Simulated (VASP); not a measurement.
Set up this calculation in VASP 6.6.1, as the native input.

| Property | Result |
| --- | --- |
| Task | single point |
| Functional | HF |
| Potentials or basis | VASP PAW PBE potentials, release 64 (Te, Cd) |
| Cutoff | 520 eV |
| k mesh | 4 × 4 × 4 |
| Occupations | fermi-dirac, width 0.05 eV |
| Spin | no spin polarisation |
| Dipole correction | no |
| Grid for exact exchange (PRECFOCK) | Normal |
| Further INCAR settings | ALGO = Normal; EDIFF = 1e-06; NBANDS = 16 |
| Share of exact exchange | 1 |

Crystal: CdTe.

```
CELL_PARAMETERS angstrom
0.00000 3.18349 3.18349
3.18349 0.00000 3.18349
3.18349 3.18349 0.00000
ATOMIC_POSITIONS crystal
Te 0.75000 0.75000 0.75000
Cd 0.00000 0.00000 0.00000
```

One way to write it, as run:

POSCAR

```
CdTe
1.0
    0.0000000000      3.1834892848      3.1834892848
    3.1834892848      0.0000000000      3.1834892848
    3.1834892848      3.1834892848      0.0000000000
Te Cd
1 1
Direct
    0.7500000000      0.7500000000      0.7500000000
    0.0000000000      0.0000000000      0.0000000000
```

INCAR.step1

```
PREC = Accurate
ENCUT = 520
EDIFF = 1E-5
ISMEAR = -1
SIGMA = 0.05
LREAL = F
LASPH = T
NELM = 80
ALGO = Normal
ISIF = 2
LWAVE = T
LCHARG = F
NBANDS = 16
GGA = PE
```

INCAR.step2

```
PREC = Accurate
ENCUT = 520
EDIFF = 1E-6
ISMEAR = -1
SIGMA = 0.05
LREAL = F
LASPH = T
NELM = 80
ALGO = Normal
ISIF = 2
LWAVE = F
LCHARG = F
GGA = PE
LHFCALC = T
AEXX = 1.0
ALDAC = 0.0
AGGAC = 0.0
PRECFOCK = Normal
NBANDS = 16
ISTART = 1
```

KPOINTS

```
Automatic mesh
0
Gamma
  4 4 4
```

Potentials or basis: VASP PAW PBE potentials, release 64 (Te, Cd).

Launch:

```bash
$ cat potpaw_PBE.64/Te/POTCAR potpaw_PBE.64/Cd/POTCAR > POTCAR
$ cp INCAR.step1 INCAR
$ mpirun -np 1 vasp_std > vasp.out
$ cp INCAR.step2 INCAR
$ mpirun -np 1 vasp_std > vasp.out
```

Results of the run:

| Quantity | Value |
| --- | --- |
| Pressure | 7.5 GPa |
| Band gap on the k mesh | 6.87 eV |

Caveat: the k points lie up to 0.43 Å⁻¹ apart; the PAW data sets were made with another functional, which shifts forces and pressure a little; spin-orbit coupling is left out, which moves the levels of the heavy elements.

Wall time 41 min on 1 thread of AMD EPYC 7R43 64-Core Processor (Zen 3), on a shared host, peak memory 0.17 GiB.
